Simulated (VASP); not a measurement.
Wanted: the native input for a VASP 6.6.1 run.

| Property | Result |
| --- | --- |
| Task | relaxation of cell and atoms |
| Functional | LDA |
| Potentials or basis | VASP PAW LDA potentials, release 64 (Si, O) |
| Cutoff | 600 eV |
| k mesh | 6 × 6 × 8 |
| Occupations | gaussian, width 0.01 eV |
| Spin | no spin polarisation |
| Dipole correction | no |
| Further INCAR settings | ALGO = Normal; EDIFF = 1e-06; IBRION = 2; EDIFFG = -0.01; NSW = 80; ISIF = 3 |

The structure of SiO2 lies in POSCAR:

```
SiO2
1.0
    4.1773000000      0.0000000000      0.0000000000
    0.0000000000      4.1773000000      0.0000000000
    0.0000000000      0.0000000000      2.6652000000
Si O
2 4
Direct
    0.0000000000      0.0000000000      0.0000000000
    0.5000000000      0.5000000000      0.5000000000
    0.3059000000      0.3059000000      0.0000000000
    0.1941000000      0.8059000000      0.5000000000
    0.6941000000      0.6941000000      0.0000000000
    0.8059000000      0.1941000000      0.5000000000
```

These files were run (other wordings do the same):

INCAR

```
ALGO = Normal
EDIFF = 1E-6
EDIFFG = -0.01
ENCUT = 600
GGA = CA
IBRION = 2
ISIF = 3
ISMEAR = 0
LASPH = T
LCHARG = F
LREAL = F
LWAVE = F
NELM = 100
NSW = 80
PREC = Accurate
SIGMA = 0.01
```

KPOINTS

```
k-points
0
Gamma
  6 6 8
```

Potentials or basis: VASP PAW LDA potentials, release 64 (Si, O).

Run with:

```console
$ cat potpaw_LDA.64/Si/POTCAR potpaw_LDA.64/O/POTCAR > POTCAR
$ mpirun -np 1 vasp_std > vasp.out
```

Results of the run:

- Relaxed volume: 7.67 Å³/atom
- Relaxed cell: a = 4.154 Å, b = 4.154 Å, c = 2.665 Å, α = 90.00°, β = 90.00°, γ = 90.00°
- Space group after relaxing (to 0.1 Å): P4_2/mnm (No. 136)
- Energy gained by relaxing: 1.0 meV/atom
- Ionic steps: 4
- Pressure after relaxing: 0.0 GPa
- Largest force after relaxing: 0.009 eV/Å
- Band gap on the k mesh: 5.78 eV

Run time: 58 s on 1 thread of AMD EPYC 9R45 96-Core Processor (Zen 5), on a shared host, peak memory 0.15 GiB.
